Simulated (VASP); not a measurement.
# HgTe (F-43m) in VASP: further runs

The runs below take HgTe through single point, with r2SCAN+rVV10, PBEsol.

Program: VASP 6.6.1. These are calculated values, not measurements. Logs are shortened: lines on timing, memory, paths and dates and some standing lists are left out, and cuts for length are marked.

### Step 1. The cell of the first run

Symmetry: F-43m, No. 216, cubic system. Conventional cell: a = 6.529 Å, b = 6.529 Å, c = 6.529 Å, α = 90.00°, β = 90.00°, γ = 90.00°. Hg (site symmetry -43m) has 4 Te at 2.83 Å within 3.7 Å. Te (site symmetry -43m) has 4 Hg at 2.83 Å within 3.7 Å.

### Step 2. Single point, r2SCAN+rVV10

Contents of POSCAR:

```
HgTe
1.0
    0.0000000000      3.2646069228      3.2646069228
    3.2646069228      0.0000000000      3.2646069228
    3.2646069228      3.2646069228      0.0000000000
Hg Te
1 1
Direct
    0.0000000000      0.0000000000      0.0000000000
    0.2500000000      0.2500000000      0.2500000000
```

Contents of INCAR.step1:

```
ALGO = Normal ; EDIFF = 1E-5
ENCUT = 550 ; GGA = PE
GGA_COMPAT = F ; ISMEAR = -1
LASPH = T ; LCHARG = F
LREAL = F ; LWAVE = T
NBANDS = 16 ; NELM = 120
PREC = Accurate ; SIGMA = 0.03
```

Contents of INCAR.step2:

```
ALGO = Normal ; BPARAM = 11.95
CPARAM = 0.0093 ; EDIFF = 1E-6
ENCUT = 550 ; GGA_COMPAT = F
ISIF = 2 ; ISMEAR = -1
ISTART = 1 ; IVDW_NL = 2
LASPH = T ; LCHARG = F
LMIXTAU = T ; LREAL = F
LUSE_VDW = T ; LWAVE = F
METAGGA = R2SCAN ; NBANDS = 16
NELM = 120 ; PREC = Accurate
SIGMA = 0.03
```

Contents of KPOINTS:

```
k-points
0
Gamma
  6 6 6
```

Potentials or basis: VASP PAW PBE potentials, release 64 (Hg, Te).

On the command line:

```bash
> cat potpaw_PBE.64/Hg/POTCAR potpaw_PBE.64/Te/POTCAR > POTCAR
> cp INCAR.step1 INCAR
> mpirun -np 1 vasp_std > vasp.out
> cp INCAR.step2 INCAR
> mpirun -np 1 vasp_std > vasp.out
```

OUTCAR:

```text
BPARAM = 11.95
   EDIFF = 1E-6
   ENCUT = 550
   ISIF = 2
   ISMEAR = -1
   ISTART = 1
   IVDW_NL = 2
   LASPH = T
   LREAL = F
   METAGGA = R2SCAN
   NELM = 120
   PREC = Accurate

 ion  position               nearest neighbor table
   1  0.000  0.000  0.000-   2 2.83   2 2.83   2 2.83   2 2.83
   2  0.250  0.250  0.250-   1 2.83   1 2.83   1 2.83   1 2.83

  LATTYP: Found a face centered cubic cell.
 ALAT       =     6.5292138456

  Lattice vectors:

 A1 = (   0.0000000000,   3.2646069228,   3.2646069228)
 A2 = (   3.2646069228,   0.0000000000,   3.2646069228)
 A3 = (   3.2646069228,   3.2646069228,   0.0000000000)

Analysis of symmetry for initial positions (statically):
=====================================================================
 Subroutine PRICEL returns:
 Original cell was already a primitive cell.

 Routine SETGRP: Setting up the symmetry group for a
 face centered cubic supercell.

 Subroutine GETGRP returns: Found 24 space group operations
 (whereof 24 operations were pure point group operations)
 out of a pool of 48 trial point group operations.

The static configuration has the point symmetry T_d .

Analysis of symmetry for dynamics (positions and initial velocities):
=====================================================================
 Subroutine PRICEL returns:
 Original cell was already a primitive cell.

 Routine SETGRP: Setting up the symmetry group for a
 face centered cubic supercell.

 Subroutine GETGRP returns: Found 24 space group operations
 (whereof 24 operations were pure point group operations)
 out of a pool of 48 trial point group operations.

The dynamic configuration has the point symmetry T_d .

 Subroutine INISYM returns: Found 24 space group operations
 (whereof 24 operations are pure point group operations),
 and found     1 'primitive' translations

----------------------------------------------------------------------------------------

                                     Primitive cell

  volume of cell :      69.5861

  direct lattice vectors                    reciprocal lattice vectors
     0.000000000  3.264606923  3.264606923    -0.153157796  0.153157796  0.153157796
     3.264606923  0.000000000  3.264606923     0.153157796 -0.153157796  0.153157796
     3.264606923  3.264606923  0.000000000     0.153157796  0.153157796 -0.153157796

  length of vectors
     4.616851386  4.616851386  4.616851386     0.265277084  0.265277084  0.265277084

  position of ions in fractional coordinates (direct lattice)
     0.000000000  0.000000000  0.000000000
     0.250000000  0.250000000  0.250000000

  ion indices of the primitive-cell ions
   primitive index   ion index
                 1           1
                 2           2

----------------------------------------------------------------------------------------

 KPOINTS: k-points

Automatic generation of k-mesh.
 Grid dimensions read from file:
 generate k-points for:    6    6    6

 Generating k-lattice:

  Cartesian coordinates                     Fractional coordinates (reciprocal lattice)
    -0.025526299  0.025526299  0.025526299     0.166666667  0.000000000  0.000000000
     0.025526299 -0.025526299  0.025526299     0.000000000  0.166666667  0.000000000
     0.025526299  0.025526299 -0.025526299     0.000000000  0.000000000  0.166666667

  Length of vectors
     0.044212847  0.044212847  0.044212847

  Shift w.r.t. Gamma in fractional coordinates (k-lattice)
     0.000000000  0.000000000  0.000000000

 Subroutine IBZKPT returns following result:
 ===========================================

 Found     16 irreducible k-points:

 Following reciprocal coordinates:
            Coordinates               Weight
  0.000000  0.000000  0.000000      1.000000
  0.166667  0.000000  0.000000      8.000000
  0.333333  0.000000  0.000000      8.000000
  0.500000  0.000000  0.000000      4.000000
  0.166667  0.166667  0.000000      6.000000
  0.333333  0.166667  0.000000     24.000000
[... 8 lines left out ...]
 -0.333333  0.333333  0.166667     24.000000
 -0.333333  0.500000  0.166667     12.000000
   k-points           NKPTS =     16   k-points in BZ     NKDIM =     16   number of bands    NBANDS=     16
   number of dos      NEDOS =    301   number of ions     NIONS =      2
   total plane-waves  NPLWV =  46656
   dimension x,y,z NGX =    36 NGY =   36 NGZ =   36
   dimension x,y,z NGXF=    72 NGYF=   72 NGZF=   72
   ions per type =               1   1
   NGX,Y,Z   is equivalent  to a cutoff of  12.96, 12.96, 12.96 a.u.
   NGXF,Y,Z  is equivalent  to a cutoff of  25.93, 25.93, 25.93 a.u.
 SYSTEM =  unknown system
   PREC   = accura    normal or accurate (medium, high low for compatibility)
   ISTART =      1    job   : 0-new  1-cont  2-samecut
   ICHARG =      0    charge: 1-file 2-atom 10-const
   ISPIN  =      1    spin polarized calculation?
   LNONCOLLINEAR =      F non collinear calculations
   LSORBIT =      F    spin-orbit coupling
   LASPH  =      T    aspherical Exc in radial PAW
   ENCUT  =  550.0 eV  40.42 Ry    6.36 a.u.   8.83  8.83  8.83*2*pi/ulx,y,z
   NELM   =    120;   NELMIN=  2; NELMDL=  0     # of ELM steps
   EDIFF  = 0.1E-05   stopping-criterion for ELM
   LREAL  =      F    real-space projection
   EDIFFG = 0.1E-04   stopping-criterion for IOM
   NSW    =      0    number of steps for IOM
   IBRION =     -1    ionic relax: 0-MD 1-quasi-New 2-CG
   NFREE  =      0    steps in history (QN), initial steepest desc. (CG)
   ISIF   =      2    stress and relaxation
   ISYM   =      2    0-nonsym 1-usesym 2-fastsym
   POTIM  = 0.5000    time-step for ionic-motion
   TEBEG  =    0.0;   TEEND  =   0.0 temperature during run
   PSTRESS=    0.0 pullay stress
   NELECT =      18.0000    total number of electrons
   NUPDOWN=      -1.0000    fix difference up-down
   EMIN   =  10.00;   EMAX   =-10.00  energy-range for DOS
   EFERMI =   0.00;   METHOD = LEGACY
   ISMEAR =    -1;   SIGMA  =   0.03  broadening in eV -4-tet -1-fermi 0-gaus
   EFERMI_NEDOS =   21; number of points for ismear=-14 and -15
   IALGO  =     38    algorithm
   IMIX   =      4    mixing-type and parameters
     AMIX     =   0.40;   BMIX     =  1.00
     AMIX_MAG =   1.60;   BMIX_MAG =  1.00
  volume/ion in A,a.u.               =      34.79       234.80
  Fermi-wavevector in a.u.,A,eV,Ry     =   1.043097  1.971168 14.803842  1.088052
  Thomas-Fermi vector in A             =   2.177791
   LORBIT       =      0    0 simple, 1 ext, 2 COOP (PROOUT), +10 PAW based schemes
   METAGGA = R2SCAN    functional components
   LHFCALC =     F    Hartree Fock is set to
   AEXX    =    0.0000 exact exchange contribution
   IVDW_NL    =     2    kernel type
   BPARAM     =11.9500
   IVDW    =     0    specifies the selected vdW correction
   LEPSILON=     F    determine dielectric tensor
   LRPA    =     F    only Hartree local field effects (RPA)
 non-spin polarized calculation
  energy-cutoff  :      550.00
  volume of cell :       69.59
 maximum number of plane-waves:      2085
   NGX = 17   NGY = 17   NGZ = 17

 number of electron      18.0000002 magnetization

 Free energy of the ion-electron system (eV)
  ---------------------------------------------------
  ext. energy  EPLUGINS =         0.00000000
  ---------------------------------------------------
  free energy    TOTEN  =       -74.61738298 eV

  energy without entropy =      -74.61685055  energy(sigma->0) =      -74.61711677

 E-fermi :   2.5626     XC(G=0):  -9.2526

 val. band max:        2.5417578086   @ k =   0.0000   0.0000   0.0000
 cond. band min:       3.4571174487   @ k =   0.5000   0.0000   0.0000
 fundamental gap:      0.9153596401
 Fermi energy:         2.5625834219

 k-point     1 :       0.0000    0.0000    0.0000
  band No.  band energies     occupation
      1      -9.6510      2.00000
      2      -4.9224      2.00000
      3      -4.9224      2.00000
      4      -4.9224      2.00000
      5      -4.3856      2.00000
      6      -4.3856      2.00000
[... 8 lines left out ...]
     15      12.5136      0.00000
     16      12.5136      0.00000

 k-point     2 :       0.1667    0.0000    0.0000
  band No.  band energies     occupation
      1      -9.5186      2.00000
      2      -4.8863      2.00000
      3      -4.8863      2.00000
      4      -4.8600      2.00000
      5      -4.3880      2.00000
      6      -4.3880      2.00000
[... 8 lines left out ...]
     15      11.4892      0.00000
     16      11.4892      0.00000

 k-point     3 :       0.3333    0.0000    0.0000
  band No.  band energies     occupation
      1      -9.2347      2.00000
      2      -4.8229      2.00000
      3      -4.8229      2.00000
      4      -4.5586      2.00000
      5      -4.3793      2.00000
      6      -4.3793      2.00000
[... 8 lines left out ...]
     15      11.8205      0.00000
     16      11.8205      0.00000

 k-point     4 :       0.5000    0.0000    0.0000
  band No.  band energies     occupation
      1      -9.0827      2.00000
      2      -4.7976      2.00000
      3      -4.7976      2.00000
      4      -4.3657      2.00000
      5      -4.3657      2.00000
      6      -4.0847      2.00000
[... 8 lines left out ...]
     15      13.0491      0.00000
     16      13.0491      0.00000

 k-point     5 :       0.1667    0.1667    0.0000
  band No.  band energies     occupation
      1      -9.4739      2.00000
      2      -4.8906      2.00000
      3      -4.8495      2.00000
      4      -4.8495      2.00000
      5      -4.4075      2.00000
      6      -4.3703      2.00000
[... 8 lines left out ...]
     15      11.2960      0.00000
     16      12.6652      0.00000

 k-point     6 :       0.3333    0.1667    0.0000
  band No.  band energies     occupation
      1      -9.2377      2.00000
      2      -4.8240      2.00000
      3      -4.7764      2.00000
      4      -4.6815      2.00000
      5      -4.3915      2.00000
      6      -4.3582      2.00000
[... 8 lines left out ...]
     15      12.2495      0.00000
     16      12.6828      0.00000

 k-point     7 :       0.5000    0.1667    0.0000
  band No.  band energies     occupation
      1      -9.0357      2.00000
      2      -4.7786      2.00000
      3      -4.7447      2.00000
      4      -4.4350      2.00000
      5      -4.3605      2.00000
      6      -4.1116      2.00000
[... 8 lines left out ...]
     15      12.5740      0.00000
     16      13.1645      0.00000

 k-point     8 :      -0.3333    0.1667    0.0000
  band No.  band energies     occupation
      1      -9.0870      2.00000
      2      -4.7754      2.00000
      3      -4.7739      2.00000
      4      -4.4243      2.00000
      5      -4.3924      2.00000
      6      -4.2664      2.00000
[... 8 lines left out ...]
     15      11.7373      0.00000
     16      13.0561      0.00000

 k-point     9 :      -0.1667    0.1667    0.0000
  band No.  band energies     occupation
      1      -9.3335      2.00000
      2      -4.8448      2.00000
      3      -4.8199      2.00000
      4      -4.7396      2.00000
      5      -4.4052      2.00000
      6      -4.3652      2.00000
[... 8 lines left out ...]
     15      11.8193      0.00000
     16      12.0396      0.00000

 k-point    10 :       0.3333    0.3333    0.0000
  band No.  band energies     occupation
      1      -9.0907      2.00000
      2      -4.7608      2.00000
      3      -4.6821      2.00000
      4      -4.6821      2.00000
      5      -4.3396      2.00000
      6      -4.3387      2.00000
[... 8 lines left out ...]
     15      13.0577      0.00000
     16      14.4286      0.00000

 k-point    11 :       0.5000    0.3333    0.0000
  band No.  band energies     occupation
      1      -8.9364      2.00000
      2      -4.7243      2.00000
      3      -4.6365      2.00000
      4      -4.5621      2.00000
      5      -4.3417      2.00000
      6      -4.0452      2.00000
[... 8 lines left out ...]
     15      13.4082      0.00000
     16      14.2886      0.00000

 k-point    12 :      -0.3333    0.3333    0.0000
  band No.  band energies     occupation
      1      -8.9359      2.00000
      2      -4.7343      2.00000
      3      -4.6792      2.00000
      4      -4.4440      2.00000
      5      -4.3768      2.00000
      6      -3.9436      2.00000
[... 8 lines left out ...]
     15      11.9782      0.00000
     16      14.7233      0.00000

 k-point    13 :       0.5000    0.5000    0.0000
  band No.  band energies     occupation
      1      -8.8838      2.00000
      2      -4.7154      2.00000
      3      -4.5843      2.00000
      4      -4.5843      2.00000
      5      -4.3241      2.00000
      6      -3.9368      2.00000
[... 8 lines left out ...]
     15      13.3326      0.00000
     16      14.4167      0.00000

 k-point    14 :       0.5000    0.3333    0.1667
  band No.  band energies     occupation
      1      -9.0388      2.00000
      2      -4.7479      2.00000
      3      -4.7215      2.00000
      4      -4.5320      2.00000
      5      -4.3617      2.00000
      6      -4.2358      2.00000
[... 8 lines left out ...]
     15      13.2121      0.00000
     16      13.9957      0.00000

 k-point    15 :      -0.3333    0.3333    0.1667
  band No.  band energies     occupation
      1      -8.9359      2.00000
      2      -4.7223      2.00000
      3      -4.6912      2.00000
      4      -4.4345      2.00000
      5      -4.3937      2.00000
      6      -3.9242      2.00000
[... 8 lines left out ...]
     15      13.3070      0.00000
     16      14.0079      0.00000

 k-point    16 :      -0.3333    0.5000    0.1667
  band No.  band energies     occupation
      1      -8.8847      2.00000
      2      -4.6962      2.00000
      3      -4.6378      2.00000
      4      -4.5052      2.00000
      5      -4.3677      2.00000
      6      -3.8188      2.00000
[... 8 lines left out ...]
     15      13.8597      0.00000
     16      14.1460      0.00000

------------------------ aborting loop because EDIFF is reached ----------------------------------------

  FORCE on cell =-STRESS in cart. coord.  units (eV):
  Direction    XX          YY          ZZ          XY          YZ          ZX
  --------------------------------------------------------------------------------------
  -------------------------------------------------------------------------------------
  Total        0.1191097      0.1191097      0.1191097     -0.0000000      0.0000000     -0.0000000
  in kB        2.7424261      2.7424261      2.7424261     -0.0000000      0.0000000     -0.0000000
  external PRESSURE =       2.7424261 kB  Pullay stress =       0.0000000 kB

 VOLUME and BASIS-vectors are now :
 -----------------------------------------------------------------------------
  energy-cutoff  :      550.00
  volume of cell :       69.59
      direct lattice vectors                 reciprocal lattice vectors
     0.000000000  3.264606923  3.264606923    -0.153157796  0.153157796  0.153157796
     3.264606923  0.000000000  3.264606923     0.153157796 -0.153157796  0.153157796
     3.264606923  3.264606923  0.000000000     0.153157796  0.153157796 -0.153157796

 POSITION                                       TOTAL-FORCE (eV/Angst)
 -----------------------------------------------------------------------------------
      0.00000      0.00000      0.00000        -0.000000      0.000000     -0.000000
      1.63230      1.63230      1.63230         0.000000     -0.000000      0.000000
 -----------------------------------------------------------------------------------
    total drift:                               -0.000000     -0.000000     -0.000000

  FREE ENERGIE OF THE ION-ELECTRON SYSTEM (eV)
  ---------------------------------------------------
  free  energy   TOTEN  =       -74.6173829836 eV

  energy  without entropy=      -74.6168505532  energy(sigma->0) =      -74.61711677
```

Run time: 2.2 min. Hardware: 1 thread of Intel Xeon 8481C, shared host; peak memory 0.4 GiB.

Results:

- Free energy: -74.6174 eV
- Pressure: 0.3 GPa
- Band gap on the k mesh: zero (filled and empty bands touch)

Levels at points of the mesh, in eV from the Fermi level:
```
           k point  band 7  band 8  band 9  band 10  band 11  band 12
(0.00, 0.00, 0.00)   -0.54   -0.02   -0.02    -0.02     4.57     4.57
(0.50, 0.00, 0.00)   -5.48   -0.99   -0.99     0.89     5.35     5.35
(0.50, 0.50, 0.00)   -5.44   -2.26   -2.26     2.03     2.70     8.48
```

Caveat: semilocal functionals underestimate gaps, and a narrow one can read as zero; the PAW data sets were made with another functional, which shifts forces and pressure a little; spin-orbit coupling is left out, which moves the levels of the heavy elements.

[end of part 1 of 2]

The gap in the log of VASP goes by the Fermi energy; the results here count the filled bands.